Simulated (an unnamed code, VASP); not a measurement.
## Two plane-wave programs on CoO

```
Co O
1.0
     0.00000    2.17448    2.17448
     2.17448    0.00000    2.17448
     4.34896    4.34896    0.00000
Co O
2 2
Direct
  0.00000 0.00000 0.00000
  0.00000 0.00000 0.50000
  0.25000 0.25000 0.12500
  0.25000 0.25000 0.62500
```

Alike in both runs: task single point; functional PBEsol; k mesh 16 × 16 × 8; occupations gaussian, width 0.1 eV; collinear spin.

|  | VASP | unnamed code |
| --- | --- | --- |
| version | VASP 6.6.1 | unnamed code |
| potentials or method | VASP PAW PBE potentials, release 64 (Co, O) | scalar-relativistic, plane waves, PAW |
| plane-wave cutoff (eV) | 520 | 420 |
| valence electrons in the cell | 30 | 46 |

```tsv
	VASP	unnamed code	unnamed code less VASP
gap on the k mesh at the Fermi level (eV)	none	none	-
pressure (GPa)	3.7	3.9	+0.23
net moment per atom (μB)	0.00	0.00	0.000
size of the moment on the site where the two differ most (μB)	1.90	1.77	-0.124
```

VASP's potentials were made for PBE, not for PBEsol. Site moments also hang on the region over which each program counts them. A gap of «none» marks a metal or a gap that the smearing closes. VASP's potentials hold 30 valence electrons a cell and the unnamed code's 46, so a difference there can come from the potentials and not from the codes.

How long it took:

- unnamed code: 87 s of wall time on 1 thread of an Intel Xeon at 2.7 GHz, started by `dft run input.yaml --threads 1 --pin off --max-ram 2560MiB --backend cpu --events-out ev --progress --plain --runs-dir out`.

Each run was timed once on a shared host, so it is rough. A run may also have computed things that aren't shown. The unnamed code was a development build. These times show the scale of the cost.
